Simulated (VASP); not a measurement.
Here is a VASP 6.6.1 calculation.

File INCAR:

```
SYSTEM = TaAs
PREC = Accurate
ENCUT = 520
EDIFF = 1E-6
ISMEAR = -1
SIGMA = 0.05
LREAL = .FALSE.
LASPH = .TRUE.
NELM = 100
ALGO = Fast
ISIF = 2
LWAVE = .FALSE.
LCHARG = .FALSE.
GGA = PE
IBRION = 2
NSW = 60
EDIFFG = -0.01
```

Contents of KPOINTS:

```
regular mesh
0
G
  9 9 9
  0 0 0
```

The input POSCAR:

```
TaAs
1.0
   -1.7304224290      1.7304224290      5.8679415361
    1.7304224290     -1.7304224290      5.8679415361
    1.7132042954      1.7132042954     -5.8679415361
Ta As
2 2
Direct
    0.4999673000      0.4999673000      0.0000000000
    0.2499673000      0.7499673000      0.5000000000
    0.0826321200      0.0826321200      0.0000000000
    0.8326321200      0.3326321200      0.5000000000
```

Potentials or basis: VASP PAW PBE potentials, release 64 (Ta_pv, As).

Launch:

```bash
$ cat potpaw_PBE.64/Ta_pv/POTCAR potpaw_PBE.64/As/POTCAR > POTCAR
$ mpirun -np 1 vasp_std > vasp.out
```

Problem. What does it give for the energy gained by relaxing?

Solution. 0.0 meV/atom.

Problem. Estimate the band gap on the k mesh.

Solution. 0.01 eV (least direct gap 0.04 eV).

Final structure:
```
CELL_PARAMETERS angstrom
-1.73042 1.73042 5.86794
1.73042 -1.73042 5.86794
1.71320 1.71320 -5.86794
ATOMIC_POSITIONS crystal
Ta 0.50005 0.50005 0.00000
Ta 0.25005 0.75005 0.50000
As 0.08254 0.08254 0.00000
As 0.83254 0.33254 0.50000
```

Caveat: the smearing spreads over this small gap; spin-orbit coupling is left out, which moves the levels of the heavy elements. A k mesh can miss the band edges.

Time and hardware: the PBE relaxation behind this (4 atoms in its input) took 11 min on one MPI rank of virtual AMD Turin. The host was shared with other jobs.
